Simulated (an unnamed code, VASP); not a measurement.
Sc2Al: VASP beside the unnamed code

```
Sc Al
1.0
     5.09344    0.00000    0.00000
    -2.54672    4.41105    0.00000
     0.00000    0.00000    6.08545
Sc Al
4 2
Direct
  0.00000 0.00000 0.00000
  0.00000 0.00000 0.50000
  0.33333 0.66667 0.75000
  0.66667 0.33333 0.25000
  0.33333 0.66667 0.25000
  0.66667 0.33333 0.75000
```

Change from the starting cell: strain +0.050 along x and y, +0.000 along z, atoms carried along.

Alike in both runs: task single point; functional PBEsol; k mesh 12 × 12 × 8; occupations gaussian, width 0.15 eV; no spin polarisation.

```csv
,VASP,unnamed code
version,VASP 6.6.1,unnamed code
potentials or method,"VASP PAW PBE potentials, release 64 (Sc_sv, Al)","scalar-relativistic, plane waves, PAW"
plane-wave cutoff (eV),520,420
valence electrons in the cell,50,50
```

```tsv
	VASP	unnamed code	unnamed code less VASP
gap on the k mesh at the Fermi level (eV)	none	none	-
pressure (GPa)	-6.1	-6.1	-0.02
traceless stress, the component that is largest in VASP (GPa)	3.99	4.00	+0.005
```

VASP's potentials were made for PBE, not for PBEsol. A gap of «none» marks a metal or a gap that the smearing closes.

Cost of the runs:

- unnamed code: 15 s of wall time on 2 threads of an Intel Xeon Platinum 8259CL (Skylake/Cascade Lake), started by `dft run input.yaml --threads 2 --pin off --max-ram 5120MiB --backend cpu --events-out ev --progress --plain --runs-dir out`.

Each run was timed once on a host shared with other jobs, which can slow it. A run may also have computed things that aren't shown. The unnamed code was a development build.
